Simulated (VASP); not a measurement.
# BN (Fm-3m) in VASP: G0W0 quasiparticle levels with PBE

Aim: the G0W0 quasiparticle levels of BN with PBE.

All numbers are computed with VASP 6.6.1; they aren't measurements. Logs are shortened: lines on timing, memory, paths and dates and some standing lists are left out, and cuts for length are marked.

## (1) The cell of the first run

It takes space group Fm-3m (No. 225, cubic). The conventional cell has a = 3.492 Å, b = 3.492 Å, c = 3.492 Å, α = 90.00°, β = 90.00°, γ = 90.00°. Within 2.3 Å of B (site symmetry m-3m) lie 6 N at 1.75 Å. N (site symmetry m-3m) has 6 B at 1.75 Å within 2.3 Å.

## (2) G0W0 quasiparticle levels, PBE

POSCAR reads:

```
BN
1.0
    0.0000000000      1.7458259400      1.7458259400
    1.7458259400      0.0000000000      1.7458259400
    1.7458259400      1.7458259400      0.0000000000
B N
1 1
Direct
    0.0000000000      0.0000000000      0.0000000000
    0.5000000000      0.5000000000      0.5000000000
```

INCAR.step1 reads:

```
ALGO = Normal ; EDIFF = 1E-8
ENCUT = 500 ; GGA = PE
ISMEAR = 0 ; LASPH = T
LCHARG = F ; LREAL = F
LWAVE = T ; NELM = 80
PREC = Accurate ; SIGMA = 0.01
```

INCAR.step2 reads:

```
ALGO = Exact ; EDIFF = 1E-8
ENCUT = 500 ; GGA = PE
ISMEAR = 0 ; ISTART = 1
LASPH = T ; LCHARG = F
LOPTICS = T ; LREAL = F
LWAVE = T ; NBANDS = 34
NELM = 1 ; PREC = Accurate
SIGMA = 0.01
```

INCAR.step3 reads:

```
ALGO = EVGW0 ; EDIFF = 1E-8
ENCUT = 500 ; ENCUTGW = 150.0
GGA = PE ; ISMEAR = 0
ISTART = 1 ; LASPH = T
LCHARG = F ; LREAL = F
LWAVE = F ; NBANDS = 34
NBANDSGW = 12 ; NELMGW = 1
NOMEGA = 96 ; OMEGAMAX = 20
PREC = Accurate ; PRECFOCK = Fast
SIGMA = 0.01
```

KPOINTS reads:

```
k-points
0
Gamma
  12 12 12
```

Potentials or basis: VASP PAW PBE potentials, release 64 (B_GW, N_GW).

Launch:

```bash
$ cat potpaw_PBE.64/B_GW/POTCAR potpaw_PBE.64/N_GW/POTCAR > POTCAR
$ cp INCAR.step1 INCAR
$ mpirun -np 1 vasp_std > vasp.out
$ cp INCAR.step2 INCAR
$ mpirun -np 1 vasp_std > vasp.out
$ cp INCAR.step3 INCAR
$ mpirun -np 1 vasp_std > vasp.out
```

OUTCAR:

```text
EDIFF = 1E-8
   ENCUT = 500
   ENCUTGW = 150.0
   GGA = PE
   ISMEAR = 0
   ISTART = 1
   LASPH = T
   LREAL = F
   NELMGW = 1
   PREC = Accurate
   PRECFOCK = Fast

 ion  position               nearest neighbor table
   1  0.000  0.000  0.000-   2 1.75   2 1.75   2 1.75   2 1.75   2 1.75   2 1.75
   2  0.500  0.500  0.500-   1 1.75   1 1.75   1 1.75   1 1.75   1 1.75   1 1.75

  LATTYP: Found a face centered cubic cell.
 ALAT       =     3.4916518800

  Lattice vectors:

 A1 = (   0.0000000000,   1.7458259400,   1.7458259400)
 A2 = (   1.7458259400,   0.0000000000,   1.7458259400)
 A3 = (   1.7458259400,   1.7458259400,   0.0000000000)

Analysis of symmetry for initial positions (statically):
=====================================================================
 Subroutine PRICEL returns:
 Original cell was already a primitive cell.

 Routine SETGRP: Setting up the symmetry group for a
 face centered cubic supercell.

 Subroutine GETGRP returns: Found 48 space group operations
 (whereof 48 operations were pure point group operations)
 out of a pool of 48 trial point group operations.

The static configuration has the point symmetry O_h .

Analysis of symmetry for dynamics (positions and initial velocities):
=====================================================================
 Subroutine PRICEL returns:
 Original cell was already a primitive cell.

 Routine SETGRP: Setting up the symmetry group for a
 face centered cubic supercell.

 Subroutine GETGRP returns: Found 48 space group operations
 (whereof 48 operations were pure point group operations)
 out of a pool of 48 trial point group operations.

The dynamic configuration has the point symmetry O_h .

 Subroutine INISYM returns: Found 48 space group operations
 (whereof 48 operations are pure point group operations),
 and found     1 'primitive' translations

----------------------------------------------------------------------------------------

                                     Primitive cell

  volume of cell :      10.6422

  direct lattice vectors                    reciprocal lattice vectors
     0.000000000  1.745825940  1.745825940    -0.286397394  0.286397394  0.286397394
     1.745825940  0.000000000  1.745825940     0.286397394 -0.286397394  0.286397394
     1.745825940  1.745825940  0.000000000     0.286397394  0.286397394 -0.286397394

  length of vectors
     2.468970722  2.468970722  2.468970722     0.496054838  0.496054838  0.496054838

  position of ions in fractional coordinates (direct lattice)
     0.000000000  0.000000000  0.000000000
     0.500000000  0.500000000  0.500000000

  ion indices of the primitive-cell ions
   primitive index   ion index
                 1           1
                 2           2

----------------------------------------------------------------------------------------

 KPOINTS: k-points

Automatic generation of k-mesh.
 Grid dimensions read from file:
 generate k-points for:   12   12   12

 Generating k-lattice:

  Cartesian coordinates                     Fractional coordinates (reciprocal lattice)
    -0.023866450  0.023866450  0.023866450     0.083333333  0.000000000  0.000000000
     0.023866450 -0.023866450  0.023866450     0.000000000  0.083333333  0.000000000
     0.023866450  0.023866450 -0.023866450     0.000000000  0.000000000  0.083333333

  Length of vectors
     0.041337903  0.041337903  0.041337903

  Shift w.r.t. Gamma in fractional coordinates (k-lattice)
     0.000000000  0.000000000  0.000000000

 Subroutine IBZKPT returns following result:
 ===========================================

 Found     72 irreducible k-points:

 Following reciprocal coordinates:
            Coordinates               Weight
  0.000000  0.000000  0.000000      1.000000
  0.083333  0.000000  0.000000      8.000000
  0.166667  0.000000  0.000000      8.000000
  0.250000  0.000000  0.000000      8.000000
  0.333333  0.000000  0.000000      8.000000
  0.416667  0.000000  0.000000      8.000000
[... 16 lines left out ...]
  0.500000  0.166667  0.000000     24.000000
 -0.416667  0.166667  0.000000     24.000000
 [... further k-points ...]
   k-points           NKPTS =     72   k-points in BZ     NKDIM =   1728   number of bands    NBANDS=     34
   number of dos      NEDOS =    301   number of ions     NIONS =      2
   total plane-waves  NPLWV =   5832
   dimension x,y,z NGX =    18 NGY =   18 NGZ =   18
   dimension x,y,z NGXF=    36 NGYF=   36 NGZF=   36
   ions per type =               1   1
   NGX,Y,Z   is equivalent  to a cutoff of  12.12, 12.12, 12.12 a.u.
   NGXF,Y,Z  is equivalent  to a cutoff of  24.24, 24.24, 24.24 a.u.
 SYSTEM =  unknown system
   PREC   = accura    normal or accurate (medium, high low for compatibility)
   ISTART =      1    job   : 0-new  1-cont  2-samecut
   ICHARG =      0    charge: 1-file 2-atom 10-const
   ISPIN  =      1    spin polarized calculation?
   LNONCOLLINEAR =      F non collinear calculations
   LSORBIT =      F    spin-orbit coupling
   LASPH  =      T    aspherical Exc in radial PAW
   ENCUT  =  500.0 eV  36.75 Ry    6.06 a.u.   4.50  4.50  4.50*2*pi/ulx,y,z
   NELM   =     60;   NELMIN=  2; NELMDL=  0     # of ELM steps
   EDIFF  = 0.1E-07   stopping-criterion for ELM
   LREAL  =      F    real-space projection
   EDIFFG = 0.1E-06   stopping-criterion for IOM
   NSW    =      0    number of steps for IOM
   IBRION =     -1    ionic relax: 0-MD 1-quasi-New 2-CG
   NFREE  =      0    steps in history (QN), initial steepest desc. (CG)
   ISIF   =      0    stress and relaxation
   ISYM   =      3    0-nonsym 1-usesym 2-fastsym
   POTIM  = 0.5000    time-step for ionic-motion
   TEBEG  =    0.0;   TEEND  =   0.0 temperature during run
   PSTRESS=    0.0 pullay stress
   NELECT =       8.0000    total number of electrons
   NUPDOWN=      -1.0000    fix difference up-down
   EMIN   =  10.00;   EMAX   =-10.00  energy-range for DOS
   EFERMI =   0.00;   METHOD = LEGACY
   ISMEAR =     0;   SIGMA  =   0.01  broadening in eV -4-tet -1-fermi 0-gaus
   EFERMI_NEDOS =   21; number of points for ismear=-14 and -15
   IALGO  =     38    algorithm
   IMIX   =      4    mixing-type and parameters
     AMIX     =   0.40;   BMIX     =  1.00
     AMIX_MAG =   1.60;   BMIX_MAG =  1.00
  volume/ion in A,a.u.               =       5.32        35.91
  Fermi-wavevector in a.u.,A,eV,Ry     =   1.488540  2.812933 30.147133  2.215752
  Thomas-Fermi vector in A             =   2.601562
   LORBIT       =      0    0 simple, 1 ext, 2 COOP (PROOUT), +10 PAW based schemes
   GGA     = PE    functional components
   LHFCALC =     T    Hartree Fock is set to
   PRECFOCK=fast      Normal, Fast or Accurate (Low or Medium for compatibility)
   ENCUT4O =  -1.0   cutoff for four orbital integrals eV
   NKREDX  =     1    reduce k-point grid by
   NKREDY  =     1    reduce k-point grid by
   NKREDZ  =     1    reduce k-point grid by
   AEXX    =    1.0000 exact exchange contribution
   HFSCREEN=    0.0000 screening length (either q_TF or 0.3 A-1)
   HFSCREENC=   0.0000 screening length for correlation (either q_TF or 0.3 A-1)
   ENCUTFOCK=  -1.0 apply spherical cutoff to Coloumb kernel
   IVDW    =     0    specifies the selected vdW correction
   LEPSILON=     F    determine dielectric tensor
   LRPA    =     F    only Hartree local field effects (RPA)
   LRPAFORCE           =     F    calculate RPA forces
   ENCUTGW             = 150.0    cutoff for response function in eV
   ENCUTGWSOFT         = 120.0    soft cutoff for Coulomb kernel in GW response function in eV
   ENCUTLF             =  -1.0    cutoff for local field effects
   NELMGW              =     1    number of iterations in solving QP/BSE equation
   NELMHF              =     1    number of iterations in the inner HF iteration
   NKREDLFX            =     1    NKREDLFY  =   1   NKREDLFZ  =   1
 non-spin polarized calculation
 Gauss-broadening in eV      SIGMA  =   0.01
  energy-cutoff  :      500.00
  volume of cell :       10.64
 maximum number of plane-waves:       290
 NGX is ok and might be reduce to    18
  NGX = 12; NGY = 12; NGZ = 12
   NGX =  9   NGY =  9   NGZ =  9
 maximum number of plane-waves:        59

 QP shifts <psi_nk| G(iteration)W_0 |psi_nk>: iteration 1
 for sc-GW calculations column KS-energies equals QP-energies in previous step
 and V_xc(KS)=  KS-energies - (<T + V_ion + V_H > + <T+V_H+V_ion>^1  + <V_x>^1)

 k-point   1 :       0.0000    0.0000    0.0000
  band No.  KS-energies  QP-energies   sigma(KS)   V_xc(KS)     V^pw_x(r,r')   Z            occupation Imag(sigma)

      1     -12.0384     -13.2378     -16.9512     -15.3644     -26.4603       0.7559       2.0000       1.8830
      2       9.5887       9.4296     -17.8557     -17.6558     -20.9417       0.7962       2.0000       0.0363
      3       9.5887       9.4296     -17.8557     -17.6558     -20.9417       0.7962       2.0000       0.0363
      4       9.5887       9.4296     -17.8557     -17.6558     -20.9417       0.7962       2.0000       0.0363
      5      19.6870      20.5930     -15.7972     -16.9677      -9.6386       0.7740       0.0000      -0.1336
      6      22.5545      23.6346     -13.3671     -14.7919      -5.6419       0.7581       0.0000      -0.2819
      7      22.5545      23.6346     -13.3671     -14.7919      -5.6419       0.7581       0.0000      -0.2819
      8      22.5545      23.6346     -13.3671     -14.7919      -5.6419       0.7581       0.0000      -0.2819
      9      29.0681      29.8211     -12.0085     -12.9129      -5.9743       0.8325       0.0000      -0.2797
     10      29.0681      29.8211     -12.0085     -12.9129      -5.9743       0.8325       0.0000      -0.2797
     11      29.0681      29.8211     -12.0085     -12.9129      -5.9743       0.8325       0.0000      -0.2797
     12      34.6746      35.1459     -10.3401     -10.9269      -3.0143       0.8032       0.0000      -0.4416

 k-point   2 :       0.0833    0.0000    0.0000
  band No.  KS-energies  QP-energies   sigma(KS)   V_xc(KS)     V^pw_x(r,r')   Z            occupation Imag(sigma)
[... 353 lines left out ...]
      1      -6.3006      -7.1848     -17.6979     -16.5378     -26.0502       0.7623       2.0000       1.1638
      2      -1.3578      -2.1273     -15.8415     -14.8230     -21.8287       0.7555       2.0000       0.4271
      3       5.9741       5.5702     -16.9837     -16.4664     -20.6242       0.7807       2.0000       0.0626
      4       8.5365       8.3363     -17.4447     -17.1940     -20.2881       0.7986       2.0000       0.0343
      5      15.4731      16.2587     -13.1379     -14.1118      -8.0632       0.8067       0.0000      -0.0506
      6      17.5406      18.5411     -13.2953     -14.5572      -7.6737       0.7929       0.0000      -0.0734
      7      20.5733      21.7184     -14.8640     -16.3332      -8.6868       0.7794       0.0000      -0.1141
      8      24.9269      26.0737     -15.4945     -17.0356      -7.3725       0.7441       0.0000      -0.4492
      9      32.2941      33.0494     -12.1489     -13.0913      -4.6092       0.8015       0.0000      -0.6361
     10      35.0803      35.8520     -11.9293     -12.8958      -3.8647       0.7984       0.0000      -0.9882
     11      39.6138      40.5251     -12.1228     -13.2265      -4.5565       0.8257       0.0000      -1.1015
     12      45.6705      46.8575     -12.0823     -13.5028      -3.8013       0.8356       0.0000      -1.8299

 [... further k-points ...]
```

Wall time 12 min (1 thread of Intel Xeon 6975P-C (Granite Rapids), shared host); peak memory 1.3 GiB.

Results:

```
Quasiparticle gap                                   : 1.65 eV
Least direct quasiparticle gap                      : 6.80 eV
Band gap of the starting levels on the mesh         : 1.19 eV
Least direct gap of the starting levels on the mesh : 5.85 eV
```

Caveat: bands, screening cutoff and mesh are small and nothing is extrapolated, so the quasiparticle values aren't converged; the structure was generated, so it needn't be the stable form of BN.
